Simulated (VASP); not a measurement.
Input of a VASP 6.6.1 run:

File INCAR:

```
SYSTEM = SrO
PREC = Accurate ; ENCUT = 600
EDIFF = 1E-7 ; ISMEAR = 0
SIGMA = 0.01 ; LREAL = .False.
LASPH = .True. ; NELM = 120
ALGO = Normal ; ISIF = 3
LWAVE = .False. ; LCHARG = .False.
GGA = PE ; IVDW = 13
IBRION = 2 ; NSW = 50
EDIFFG = -0.01 ; GGA_COMPAT = .False.
NELMIN = 4
```

The input KPOINTS:

```
regular mesh
0
Gamma
  6 6 6
  0 0 0
```

Contents of POSCAR:

```
SrO
1.0
    0.0000000000      2.5663000000      2.5663000000
    2.5663000000      0.0000000000      2.5663000000
    2.5663000000      2.5663000000      0.0000000000
Sr O
1 1
Direct
    0.5000000000      0.5000000000      0.5000000000
    0.0000000000      0.0000000000      0.0000000000
```

Potentials or basis: VASP PAW PBE potentials, release 64 (Sr_sv, O).

Run with:

```sh
$ cat potpaw_PBE.64/Sr_sv/POTCAR potpaw_PBE.64/O/POTCAR > POTCAR
$ mpirun -np 1 vasp_std > vasp.out
```

Task: What does it give for the dispersion energy per atom?

Result: -0.168 eV.

Task: What does it give for the space group after relaxing (to 0.1 Å)?

Result: Fm-3m (No. 225).

Task: Predict the relaxed cell.

Result: a = 3.656 Å, b = 3.656 Å, c = 3.656 Å, α = 60.00°, β = 60.00°, γ = 60.00°.

Task: Estimate the relaxed volume.

Result: 17.28 Å³/atom.

Final structure:
```
Sr O
1.0
     0.00000    2.58520    2.58520
     2.58520    0.00000    2.58520
     2.58520    2.58520    0.00000
Sr O
1 1
Direct
  0.50000 0.50000 0.50000
  0.00000 0.00000 0.00000
```

Zero-point motion and thermal expansion aren't in these numbers.

Run time: the PBE+D4 cell relaxation behind this (2 atoms in its input) took 32 s of wall time on one MPI rank of Intel Xeon 8481C. The host was shared, so the time is rough.
